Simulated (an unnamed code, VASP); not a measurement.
# Two plane-wave programs on V

The input INCAR:

```
SYSTEM = V
PREC = Accurate
ENCUT = 520
EDIFF = 1E-8
ISMEAR = -1
SIGMA = 0.08
LREAL = .FALSE.
LASPH = .TRUE.
NELM = 150
ALGO = Normal
ISIF = 2
LWAVE = .FALSE.
LCHARG = .FALSE.
ISPIN = 2
MAGMOM = 1.5 1.5
LORBIT = 11
LMAXMIX = 4
GGA = CA
LEFG = .TRUE.
NBANDS = 24
```

The input KPOINTS:

```
regular mesh
0
G
  10 10 10
  0 0 0
```

The input POSCAR:

```
V
1.0
    0.0000000000      2.7334772435      2.7334772435
    2.7334772435      0.0000000000      2.7334772435
    2.7334772435      2.7334772435      0.0000000000
V
2
Direct
    0.0000000000      0.0000000000      0.0000000000
    0.2500000000      0.2500000000      0.2500000000
```

Input for the unnamed code:

```yaml
crystal:
  lattice:
    - [0.0, 2.7334772435, 2.7334772435]
    - [2.7334772435, 0.0, 2.7334772435]
    - [2.7334772435, 2.7334772435, 0.0]
  atoms:
    - { symbol: V, position: [0.0, 0.0, 0.0], spin: 1.5 }
    - { symbol: V, position: [0.25, 0.25, 0.25], spin: 1.5 }
magnetization:
  spin_polarized: true
kpoints:
  mp_grid: { grid: [10, 10, 10] }
  band_path:
    path:
      - [0.0, 0.0, 0.0]
      - [0.5, 0.0, 0.5]
      - [0.625, 0.25, 0.625]
      - [0.375, 0.375, 0.75]
      - [0.0, 0.0, 0.0]
      - [0.5, 0.5, 0.5]
      - [0.5, 0.25, 0.75]
      - [0.5, 0.0, 0.5]
    npoints: 8
scf:
  occupations: { method: fermi_dirac, width: 0.08 }
hamiltonian:
  xc: lda
  pseudopotentials: { kind: paw }
output:
  forces: true
  stress: true
  eigenvalues: true
  efg: { contact_densities: true }
  populations: true
  write_density: true
  write_potential: true
  elf: true
  volumetric_format: npy
basis:
  xc_grid: 3
```

Alike in both runs: task electric field gradients; functional LDA; k mesh 10 × 10 × 10; occupations fermi-dirac, width 0.08 eV; collinear spin.

|  | VASP | unnamed code |
| --- | --- | --- |
| version | VASP 6.6.1 | unnamed code |
| potentials or method | VASP PAW LDA potentials, release 64 (V_sv) | PAW with the unnamed code's default frozen-core files, scalar-relativistic |
| plane-wave cutoff (eV) | 520 | 420 |
| valence electrons in the cell | 26 | 26 |

The unnamed code gave:

```
gap on the k mesh at the Fermi level (eV)                     : none
pressure (GPa)                                                : -7.4
net moment per atom (μB)                                      : 1.57
size of the moment on the site where the two differ most (μB) : 1.21
```

**Question.** What did VASP give for the same quantities?

**Answer.** gap on the k mesh at the Fermi level (eV): none; pressure (GPa): -9.2; net moment per atom (μB): 1.03; size of the moment on the site where the two differ most (μB): 0.94.

The net moments are unlike, so the other rows may belong to different states. LDA's correlation is that of Perdew and Zunger in VASP and of Perdew and Wang (1992) in the unnamed code. Site moments also hang on the region over which each program counts them. A gap of «none» marks a metal or a gap that the smearing closes.

Run times:

- unnamed code: 6.5 s of wall time on 1 thread (processor not recorded), started by `dft run input.yaml --threads 1 --pin off --max-ram 3072MiB --backend cpu --events-out ev --progress --plain --runs-dir out`.

Each run was timed once on a host shared with other jobs, which can slow it. A time includes anything else that the run computed. The unnamed code was a development build.
